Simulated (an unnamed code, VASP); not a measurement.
## Al in VASP and in the unnamed code

Contents of POSCAR:

```
Al
1.0
    0.0000000000      2.0248050000      2.0248050000
    2.0248050000      0.0000000000      2.0248050000
    2.0248050000      2.0248050000      0.0000000000
Al
1
Direct
    0.0000000000      0.0000000000      0.0000000000
```

The input INCAR.step1:

```
SYSTEM = Al
ALGO     = Normal         ! electronic algorithm
EDIFF    = 1E-4           ! SCF threshold, eV
ENCUT    = 600            ! plane-wave cutoff, eV
GGA      = PE             ! functional
ISMEAR   = -1             ! smearing method
LASPH    = .True.         ! aspherical terms in the spheres
LCHARG   = .False.        ! write CHGCAR
LREAL    = .False.        ! projectors in reciprocal space
LWAVE    = .True.         ! write WAVECAR
NELM     = 100            ! most SCF steps
PREC     = Accurate       ! precision mode
SIGMA    = 0.1            ! smearing width, eV
```

INCAR.step2

```
SYSTEM = Al
ALGO     = Normal         ! electronic algorithm
EDIFF    = 1E-7           ! SCF threshold, eV
EDIFFG   = -0.002         ! ionic threshold
ENCUT    = 600            ! plane-wave cutoff, eV
IBRION   = 2              ! ionic algorithm
ISIF     = 3              ! what is computed and relaxed
ISMEAR   = -1             ! smearing method
ISTART   = 1            
LASPH    = .True.         ! aspherical terms in the spheres
LCHARG   = .False.        ! write CHGCAR
LMIXTAU  = .True.       
LREAL    = .False.        ! projectors in reciprocal space
LWAVE    = .False.        ! write WAVECAR
METAGGA  = R2SCAN         ! meta-GGA
NELM     = 100            ! most SCF steps
NSW      = 100            ! ionic steps
PREC     = Accurate       ! precision mode
SIGMA    = 0.1            ! smearing width, eV
```

KPOINTS

```
k-points
0
Gamma
  24 24 24
  0 0 0
```

Input for the unnamed code:

```yaml
crystal:
  lattice:
    - [0.0, 2.024805, 2.024805]
    - [2.024805, 0.0, 2.024805]
    - [2.024805, 2.024805, 0.0]
  atoms:
    - { symbol: Al, position: [0.0, 0.0, 0.0] }
kpoints:
  mp_grid: { grid: [24, 24, 24] }
scf:
  occupations: { method: fermi_dirac, width: 0.1 }
hamiltonian:
  xc: r2scan
  pseudopotentials: { kind: paw }
relax:
  f_tol: 0.002
  max_steps: 80
  cell: {}
output:
  forces: true
  stress: true
  write_density: true
  write_potential: true
  elf: true
  volumetric_format: npy
```

Alike in both runs: task relaxation of cell and atoms; functional r2SCAN; k mesh 24 × 24 × 24; occupations fermi-dirac, width 0.1 eV; no spin polarisation.

|  | VASP | unnamed code |
| --- | --- | --- |
| version | VASP 6.6.1 | unnamed code |
| potentials or method | VASP PAW PBE potentials, release 64 (Al) | PAW with the unnamed code's default frozen-core files, scalar-relativistic |
| plane-wave cutoff (eV) | 600 | 500 |
| valence electrons in the cell | 3 | 3 |

VASP gave:

```
relaxed volume (Å³/atom)                                                      : 15.86
relaxed length of the cell vector where the two differ most in proportion (Å) : 2.820
```

Question: Which values does the unnamed code return?

Answer: Relaxed volume (Å³/atom): 15.92; relaxed length of the cell vector where the two differ most in proportion (Å): 2.823.

VASP's potentials were made for PBE, not for r2SCAN.

Cost of the runs:

- unnamed code: 11 s of wall time on 1 thread of an Intel Xeon 6975P-C (Granite Rapids), started by `dft run input.yaml --threads 1 --pin off --max-ram 3072MiB --backend cpu --events-out ev --progress --plain --runs-dir out`.

Each time is that of a single run on a host shared with other jobs, which can slow it. The unnamed code's time covers its whole relaxation, of 5 steps. The unnamed code was a development build. These times show the scale of the cost.
